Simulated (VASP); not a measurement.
# Ga3Se (P4/mmm) in VASP: further runs

Ga3Se is run at these levels: PBE+D3(BJ); tasks: single point.

Everything below comes from runs of VASP 6.6.1. Logs are shortened: lines on timing, memory, paths and dates and some standing lists are left out, and cuts for length are marked.

### 1 The cell of the first run

The structure is tetragonal, space group P4/mmm (No. 123). The conventional cell has a = 4.324 Å, b = 4.324 Å, c = 4.648 Å, α = 90.00°, β = 90.00°, γ = 90.00°. Ga (site symmetry mmm) has 8 Ga at 3.06 to 3.17 Å and 4 Se at 3.17 Å within 4.0 Å. Ga (site symmetry 4/mmm) has 4 Se at 3.06 Å and 8 Ga at 3.17 Å within 4.0 Å. Se (site symmetry 4/mmm) has 12 Ga at 3.06 to 3.17 Å within 4.0 Å.

### 2 Single point, PBE+D3(BJ) (strain +0.0750 x Voigt [0, 1, 0, 0, 0, 0])

Input file INCAR:

```
SYSTEM = Ga3Se
ALGO = Normal ; EDIFF = 1E-7
ENCUT = 520 ; GGA = PE
ISIF = 2 ; ISMEAR = 0
IVDW = 12 ; LASPH = .TRUE.
LCHARG = .FALSE. ; LREAL = .FALSE.
LWAVE = .FALSE. ; NBANDS = 30
NELM = 80 ; PREC = Accurate
SIGMA = 0.15
```

Input file KPOINTS:

```
k-points
0
G
  12 12 12
  0 0 0
```

Input file POSCAR:

```
Ga3Se
1.0
    4.3236103161      0.0000000000      0.0000000000
    0.0000000000      4.6478810898      0.0000000000
    0.0000000000      0.0000000000      4.3236103161
Ga Se
3 1
Direct
    0.0000000000      0.5000000000      0.5000000000
    0.5000000000      0.0000000000      0.5000000000
    0.5000000000      0.5000000000      0.0000000000
    0.0000000000      0.0000000000      0.0000000000
```

Potentials or basis: VASP PAW PBE potentials, release 64 (Ga_d, Se).

Started as:

```console
$ cat potpaw_PBE.64/Ga_d/POTCAR potpaw_PBE.64/Se/POTCAR > POTCAR
$ mpirun -np 1 vasp_std > vasp.out
```

OUTCAR:

```text
SYSTEM = Ga3Se
   EDIFF = 1E-7
   ENCUT = 520
   GGA = PE
   ISIF = 2
   ISMEAR = 0
   IVDW = 12
   LASPH = .TRUE.
   LREAL = .FALSE.
   NELM = 80
   PREC = Accurate
 IVDW          = 12

 ion  position               nearest neighbor table
   1  0.000  0.500  0.500-
   2  0.500  0.000  0.500-
   3  0.500  0.500  0.000-
   4  0.000  0.000  0.000-

  LATTYP: Found a simple tetragonal cell.
 ALAT       =     4.3236103161
 C/A-ratio  =     1.0750000000

  Lattice vectors:

 A1 = (  -4.3236103161,   0.0000000000,   0.0000000000)
 A2 = (   0.0000000000,   0.0000000000,   4.3236103161)
 A3 = (   0.0000000000,   4.6478810898,   0.0000000000)

Analysis of symmetry for initial positions (statically):
=====================================================================
 Subroutine PRICEL returns:
 Original cell was already a primitive cell.

 Routine SETGRP: Setting up the symmetry group for a
 simple tetragonal supercell.

 Subroutine GETGRP returns: Found 16 space group operations
 (whereof 16 operations were pure point group operations)
 out of a pool of 16 trial point group operations.

The static configuration has the point symmetry D_4h.

Analysis of symmetry for dynamics (positions and initial velocities):
=====================================================================
 Subroutine PRICEL returns:
 Original cell was already a primitive cell.

 Routine SETGRP: Setting up the symmetry group for a
 simple tetragonal supercell.

 Subroutine GETGRP returns: Found 16 space group operations
 (whereof 16 operations were pure point group operations)
 out of a pool of 16 trial point group operations.

The dynamic configuration has the point symmetry D_4h.

 Subroutine INISYM returns: Found 16 space group operations
 (whereof 16 operations are pure point group operations),
 and found     1 'primitive' translations

----------------------------------------------------------------------------------------

                                     Primitive cell

  volume of cell :      86.8857

  direct lattice vectors                    reciprocal lattice vectors
     4.323610316  0.000000000  0.000000000     0.231288189  0.000000000  0.000000000
     0.000000000  4.647881090  0.000000000     0.000000000  0.215151804  0.000000000
[... 85 lines left out ...]
   LSORBIT =      F    spin-orbit coupling
   LASPH  =      T    aspherical Exc in radial PAW
   ENCUT  =  520.0 eV  38.22 Ry    6.18 a.u.   8.04  8.64  8.04*2*pi/ulx,y,z
   NELM   =     80;   NELMIN=  2; NELMDL= -5     # of ELM steps
   EDIFF  = 0.1E-06   stopping-criterion for ELM
   LREAL  =      F    real-space projection
   EDIFFG = 0.1E-05   stopping-criterion for IOM
   NSW    =      0    number of steps for IOM
   IBRION =     -1    ionic relax: 0-MD 1-quasi-New 2-CG
   NFREE  =      0    steps in history (QN), initial steepest desc. (CG)
   ISIF   =      2    stress and relaxation
   ISYM   =      2    0-nonsym 1-usesym 2-fastsym
   POTIM  = 0.5000    time-step for ionic-motion
   TEBEG  =    0.0;   TEEND  =   0.0 temperature during run
   PSTRESS=    0.0 pullay stress
   NELECT =      45.0000    total number of electrons
   NUPDOWN=      -1.0000    fix difference up-down
   EMIN   =  10.00;   EMAX   =-10.00  energy-range for DOS
   EFERMI =   0.00;   METHOD = LEGACY
   ISMEAR =     0;   SIGMA  =   0.15  broadening in eV -4-tet -1-fermi 0-gaus
   EFERMI_NEDOS =   21; number of points for ismear=-14 and -15
   IALGO  =     38    algorithm
   IMIX   =      4    mixing-type and parameters
     AMIX     =   0.40;   BMIX     =  1.00
     AMIX_MAG =   1.60;   BMIX_MAG =  1.00
  volume/ion in A,a.u.               =      21.72       146.58
  Fermi-wavevector in a.u.,A,eV,Ry     =   1.314709  2.484440 23.517123  1.728460
  Thomas-Fermi vector in A             =   2.444943
   LORBIT       =      0    0 simple, 1 ext, 2 COOP (PROOUT), +10 PAW based schemes
   GGA     = PE    functional components
   LHFCALC =     F    Hartree Fock is set to
   AEXX    =    0.0000 exact exchange contribution
   IVDW    =    12    specifies the selected vdW correction
   LEPSILON=     F    determine dielectric tensor
   LRPA    =     F    only Hartree local field effects (RPA)
 non-spin polarized calculation
 Gauss-broadening in eV      SIGMA  =   0.15
  energy-cutoff  :      520.00
  volume of cell :       86.89
 maximum number of plane-waves:      2400
   NGX = 17   NGY = 17   NGZ = 17

 number of electron      45.0000046 magnetization

 Free energy of the ion-electron system (eV)
  ---------------------------------------------------
  ext. energy  EPLUGINS =         0.00000000
  ---------------------------------------------------
  free energy    TOTEN  =       -12.42073458 eV

  energy without entropy =      -12.40400487  energy(sigma->0) =      -12.41236973

 E-fermi :   4.6421     XC(G=0): -10.2787

 val. band max:        4.6405433556   @ k =   0.3333   0.0000   0.3333
 cond. band min:       4.6425630262   @ k =   0.0833   0.4167   0.0000
 fundamental gap:      0.0020196707
 Fermi energy:         4.6421295678

 k-point     1 :       0.0000    0.0000    0.0000
  band No.  band energies     occupation
      1     -10.4122      2.00000
      2     -10.4010      2.00000
      3     -10.3660      2.00000
      4     -10.3660      2.00000
      5     -10.3599      2.00000
      6     -10.2980      2.00000
[... 781 lines left out ...]
     29      10.6091      0.00000
     30      11.3209      0.00000

 [... further k-points ...]

------------------------ aborting loop because EDIFF is reached ----------------------------------------

 Edisp (eV)   -1.17466

 E8    (eV) :    -0.5284

  FORCE on cell =-STRESS in cart. coord.  units (eV):
  Direction    XX          YY          ZZ          XY          YZ          ZX
  --------------------------------------------------------------------------------------
  -------------------------------------------------------------------------------------
  Total      -1.36509    -1.68204    -1.36509     0.00000     0.00000     0.00000
  in kB     -25.17241   -31.01691   -25.17241     0.00000     0.00000     0.00000
  external pressure =      -27.12 kB  Pullay stress =        0.00 kB

 VOLUME and BASIS-vectors are now :
 -----------------------------------------------------------------------------
  energy-cutoff  :      520.00
  volume of cell :       86.89
      direct lattice vectors                 reciprocal lattice vectors
     4.323610316  0.000000000  0.000000000     0.231288189  0.000000000  0.000000000
     0.000000000  4.647881090  0.000000000     0.000000000  0.215151804  0.000000000
     0.000000000  0.000000000  4.323610316     0.000000000  0.000000000  0.231288189

 POSITION                                       TOTAL-FORCE (eV/Angst)
 -----------------------------------------------------------------------------------
      0.00000      2.32394      2.16181         0.000000      0.000000      0.000000
      2.16181      0.00000      2.16181         0.000000      0.000000      0.000000
      2.16181      2.32394      0.00000         0.000000      0.000000      0.000000
      0.00000      0.00000      0.00000         0.000000      0.000000      0.000000
 -----------------------------------------------------------------------------------
    total drift:                                0.000000     -0.000000     -0.000000

  FREE ENERGIE OF THE ION-ELECTRON SYSTEM (eV)
  ---------------------------------------------------
  free  energy   TOTEN  =       -13.5953975067 eV

  energy  without entropy=      -13.5786677936  energy(sigma->0) =      -13.58703265
```

OSZICAR:

```text
N       E                     dE             d eps       ncg     rms          rms(c)
DAV:   1     0.311206530785E+03    0.31121E+03   -0.21669E+04 12038   0.245E+03
DAV:   2     0.272584205827E+02   -0.28395E+03   -0.27510E+03 12106   0.517E+02
DAV:   3    -0.109648164363E+02   -0.38223E+02   -0.36882E+02 13756   0.139E+02
DAV:   4    -0.125328252709E+02   -0.15680E+01   -0.15553E+01 13630   0.284E+01
DAV:   5    -0.125695096561E+02   -0.36684E-01   -0.36652E-01 13404   0.438E+00    0.307E+00
DAV:   6    -0.124305853043E+02    0.13892E+00   -0.39183E-01 17292   0.596E+00    0.180E+00
DAV:   7    -0.124237422844E+02    0.68430E-02   -0.54077E-02 13258   0.158E+00    0.775E-01
DAV:   8    -0.124207508431E+02    0.29914E-02   -0.82287E-03 16046   0.124E+00    0.852E-02
DAV:   9    -0.124206874233E+02    0.63420E-04   -0.14850E-03 13542   0.560E-01    0.417E-02
DAV:  10    -0.124207265226E+02   -0.39099E-04   -0.24261E-04 14046   0.145E-01    0.283E-02
DAV:  11    -0.124207359234E+02   -0.94008E-05   -0.40865E-05 15018   0.106E-01    0.623E-03
DAV:  12    -0.124207349759E+02    0.94754E-06   -0.62988E-06 14062   0.711E-02    0.222E-03
DAV:  13    -0.124207346627E+02    0.31320E-06   -0.13128E-06 17612   0.256E-02    0.245E-03
DAV:  14    -0.124207345849E+02    0.77767E-07   -0.48864E-07 11410   0.585E-03
   1 F= -.13595398E+02 E0= -.13587033E+02  d E =-.167297E-01
```

Wall time 4.6 min (1 thread of Intel Xeon Platinum 8259CL at 2.50GHz (Skylake/Cascade Lake), shared host); peak memory 0.51 GiB.

Results:

| Property | Result |
| --- | --- |
| Free energy | -13.5954 eV |
| Pressure | -2.7 GPa |
| Band gap on the k mesh | zero (an odd number of electrons rules out a gap without spin polarisation) |
| Dispersion energy per atom | -0.294 eV |

Levels at points of the mesh, in eV from the Fermi level:
```tsv
k point	band 20	band 21	band 22	band 23	band 24	band 25
(0.00, 0.00, 0.00)	-3.54	-3.19	-2.40	1.54	1.58	1.58
(0.50, 0.00, 0.00)	-2.56	-2.52	-0.87	-0.62	0.13	1.10
(0.00, 0.50, 0.00)	-2.78	-1.86	-0.93	-0.19	-0.19	1.51
(0.50, 0.50, 0.00)	-2.07	-0.58	-0.54	-0.35	1.74	1.84
(0.50, 0.00, 0.50)	-2.30	-1.21	-1.21	-1.21	0.70	1.39
(0.50, 0.50, 0.50)	-4.90	-4.90	-4.78	-3.47	3.26	4.26
```

Caveat: the cell differs from its parent crystal (strain +0.0750 x Voigt [0, 1, 0, 0, 0, 0]).

### 3 Single point, PBE+D3(BJ) (strain +0.1000 x Voigt [0, 1, 0, 0, 0, 0])

Input file INCAR:

```
  PREC = Accurate
  ENCUT = 520
  EDIFF = 1E-6
  ISMEAR = 0
  SIGMA = 0.15
  LREAL = False
  LASPH = True
  NELM = 80
  ALGO = Normal
  ISIF = 2
  LWAVE = False
  LCHARG = True
  GGA = PE
  IVDW = 12
  LELF = True
  LVHAR = True
  NBANDS = 30
```

Input file KPOINTS:

```
Automatic mesh
0
Gamma
  12 12 12
```

Changes to POSCAR since step 2:

```diff
@@ -3,3 +3,3 @@
     4.3236103161      0.0000000000      0.0000000000
-    0.0000000000      4.6478810898      0.0000000000
+    0.0000000000      4.7559713477      0.0000000000
     0.0000000000      0.0000000000      4.3236103161
```

Potentials or basis: VASP PAW PBE potentials, release 64 (Ga_d, Se).

Started as:

```console
$ cat potpaw_PBE.64/Ga_d/POTCAR potpaw_PBE.64/Se/POTCAR > POTCAR
$ mpirun -np 1 vasp_std > vasp.out
```

Run time: 3.9 min. Hardware: 1 thread of Intel Xeon Platinum 8259CL at 2.50GHz (Skylake/Cascade Lake), shared host; peak memory 0.52 GiB.

Results (log left out):

- Free energy: -13.5507 eV
- Pressure: -3.5 GPa
- Band gap on the k mesh: zero (an odd number of electrons rules out a gap without spin polarisation)
- Dispersion energy per atom: -0.287 eV

Stress tensor (GPa, compression positive):
```
-3.21  0.00  0.00
 0.00 -3.99  0.00
 0.00  0.00 -3.21
```

Levels at points of the mesh, in eV from the Fermi level:
```tsv
k point	band 19	band 20	band 21	band 22	band 23	band 24	band 25	band 26
(0.00, 0.00, 0.00)	-3.35	-3.35	-3.28	-2.29	1.53	1.54	1.54	4.36
(0.50, 0.00, 0.00)	-2.95	-2.71	-2.39	-0.73	-0.63	0.31	1.17	3.80
(0.00, 0.50, 0.00)	-2.66	-2.66	-1.82	-0.87	-0.11	-0.11	1.69	3.33
(0.50, 0.50, 0.00)	-6.39	-1.96	-0.56	-0.41	-0.25	1.82	1.95	1.96
(0.50, 0.00, 0.50)	-6.02	-2.24	-1.36	-1.36	-1.27	0.48	1.37	1.37
(0.50, 0.50, 0.50)	-4.96	-4.75	-4.75	-4.59	-3.35	2.97	4.25	4.25
```

Caveat: the cell differs from its parent crystal (strain +0.1000 x Voigt [0, 1, 0, 0, 0, 0]); the cell stands under tension.

The gap in the log of VASP goes by the Fermi energy; the results here count the filled bands.